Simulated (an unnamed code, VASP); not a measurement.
**Two plane-wave programs on SrCl2**

```
Sr Cl
1.0
     0.00000    3.49772    3.44665
     3.49772    0.00000    3.44665
     3.49772    3.49772    0.00000
Sr Cl
1 2
Direct
  0.00000 0.00000 0.00000
  0.25000 0.25000 0.25000
  0.75000 0.75000 0.75000
```

Change from the starting cell: uniaxial_z strain -1.5%.

Alike in both runs: task single point; functional r2SCAN; k mesh 6 × 6 × 6; no spin polarisation.

```csv
,VASP,unnamed code
version,VASP 6.6.1,unnamed code
potentials or method,"VASP PAW PBE potentials, release 64 (Sr_sv, Cl)","plane waves, PAW"
plane-wave cutoff (eV),520,500
occupations,"gaussian, width 0.01 eV",fixed
valence electrons in the cell,24,24
```

```csv
,VASP,unnamed code,unnamed code less VASP
gap on the k mesh at the Fermi level (eV),5.92,5.92,0.000
pressure (GPa),0.6,0.6,-0.04
"traceless stress, the component that is largest in VASP (GPa)",0.55,0.55,+0.003
```

VASP's potentials were made for PBE, not for r2SCAN.
